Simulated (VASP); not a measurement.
**AlFe (CsCl type): single point with HSE06**

The system is AlFe (CsCl type).

```
Fe Al
1.0
     2.85074    0.00000    0.00000
     0.00000    2.85074    0.00000
     0.00000    0.00000    2.85074
Fe Al
1 1
Direct
  0.00000 0.00000 0.00000
  0.50000 0.50000 0.50000
```

| Quantity | Value |
| --- | --- |
| Program | VASP 6.6.1 |
| Task | single point |
| Functional | HSE06 |
| Potentials or basis | VASP PAW PBE potentials, release 64 (Fe, Al) |
| Cutoff | 520 eV |
| k mesh | 4 × 4 × 4 |
| Occupations | fermi-dirac, width 0.1 eV |
| Spin | no spin polarisation |

```yaml
Pressure: -6.8 GPa
Band_gap_on_the_k_mesh: zero (an odd number of electrons rules out a gap without spin polarisation)
```

Levels at points of the mesh, in eV from the Fermi level:
```
           k point  band 2  band 3  band 4  band 5  band 6  band 7  band 8  band 9  band 10  band 11
(0.00, 0.00, 0.00)   -2.23   -2.23   -0.14   -0.14   -0.14    7.82    7.82    7.82    11.32    11.32
(0.50, 0.00, 0.00)   -6.40   -1.43   -1.31   -1.31    0.06    2.74   10.07   12.92    12.92    14.00
(0.50, 0.50, 0.00)   -2.28   -1.95   -1.95   -0.99   -0.99    2.21    5.16    5.56    14.74    18.01
(0.50, 0.50, 0.50)   -4.01   -4.01    2.18    2.18    4.07    4.07    4.07    5.65     7.57     7.57
```

Wall time 2.8 min on 1 thread of AMD EPYC 7R43 64-Core Processor (Zen 3) (shared host), peak memory 0.2 GiB.

Caveat: the k points lie up to 0.55 Å⁻¹ apart, too coarse for converged energies and pressures of a metal; the PAW data sets were made with another functional, which shifts forces and pressure a little; the run has no spin polarisation. Spin polarisation is off, so any magnetic state and its effect on volume and gap are missing.
